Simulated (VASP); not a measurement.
Set up this calculation in VASP 6.6.1, as the native input.

```yaml
Task: single point
Functional: LDA
Potentials_or_basis: VASP PAW LDA potentials, release 64 (Si)
Cutoff: 500 eV
k_mesh: 6 × 6 × 6
Occupations: gaussian, width 0.1 eV
Spin: no spin polarisation
Dipole_correction: no
Further_INCAR_settings: ALGO = Normal; EDIFF = 1e-06; NBANDS = 11
```

The structure of Si lies in POSCAR:

```
Si
1.0
    0.0000000000      2.7154705000      2.7154705000
    2.7154705000      0.0000000000      2.7154705000
    2.7154705000      2.7154705000      0.0000000000
Si
2
Direct
    0.0000000000      0.0000000000      0.0000000000
    0.2500000000      0.2500000000      0.2500000000
```

These files were run (other wordings do the same):

INCAR

```
PREC = Accurate ; ENCUT = 500
EDIFF = 1E-6 ; ISMEAR = 0
SIGMA = 0.1 ; LREAL = F
LASPH = T ; NELM = 120
ALGO = Normal ; ISIF = 2
LWAVE = F ; LCHARG = T
GGA = CA ; LELF = T
LVHAR = T ; NBANDS = 11
GGA_COMPAT = F
```

KPOINTS

```
Automatic mesh
0
Gamma
  6 6 6
```

Potentials or basis: VASP PAW LDA potentials, release 64 (Si).

The run is started by

```sh
$ cat potpaw_LDA.64/Si/POTCAR > POTCAR
$ mpirun -np 1 vasp_std > vasp.out
```

Results of the run:

| Item | Value |
| --- | --- |
| Pressure | -1.4 GPa |
| Band gap on the k mesh | 0.60 eV (least direct gap 2.52 eV) |

Run time: 6.2 s on 1 thread of Intel Xeon 8481C (shared host), peak memory 0.13 GiB.
